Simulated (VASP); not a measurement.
The system is Ho3N.

```
CELL_PARAMETERS angstrom
4.57107 0.00000 0.00000
0.00000 4.57107 0.00000
0.00000 0.00000 4.57107
ATOMIC_POSITIONS crystal
Ho 0.50000 0.00000 0.00000
Ho 0.00000 0.50000 0.00000
Ho 0.00000 0.00000 0.50000
N 0.00000 0.00000 0.00000
```

The cell was generated, and may not be a known phase.

* Program: VASP 6.6.1
* Task: relaxation of cell and atoms
* Functional: PBE
* Potentials or basis: VASP PAW PBE potentials, release 64 (Ho_3, N), 4f in core
* Cutoff: 600 eV
* k mesh: 4 × 4 × 4
* Occupations: gaussian, width 0.2 eV
* Spin: no spin polarisation

At the start: pressure 11.4 GPa; volume 23.88 Å³/atom.

Task: Where does the relaxation end?

Result: Over 3 steps the energy falls by 111.5 meV/atom and the volume is 27.41 Å³/atom (+14.8 %); space group Pm-3m (No. 221, to 0.1 Å) before and after.

The path:
| step | energy change (eV) | largest force (eV/Å) | pressure (GPa) | volume (Å³) |
| --- | --- | --- | --- | --- |
| 1 | 0.0000 | 0.0000 | 11.42 | 95.51 |
| 2 | -0.2471 | 0.0000 | -5.12 | 121.02 |
| 3 | -0.4459 | 0.0000 | -0.05 | 109.65 |

Final structure:
```
CELL_PARAMETERS angstrom
4.78632 0.00000 0.00000
0.00000 4.78632 0.00000
0.00000 0.00000 4.78632
ATOMIC_POSITIONS crystal
Ho 0.50000 0.00000 0.00000
Ho 0.00000 0.50000 0.00000
Ho 0.00000 0.00000 0.50000
N 0.00000 0.00000 0.00000
```

Caveat: the run has no spin polarisation.

Run time: the PBE cell relaxation behind this (4 atoms in its input) needed 54 s (wall time) on one MPI rank of Intel Xeon 6975P-C (Granite Rapids). Launch command: `mpirun -np 1 vasp_std > vasp.out`. The host was shared with other jobs, which can slow a run.
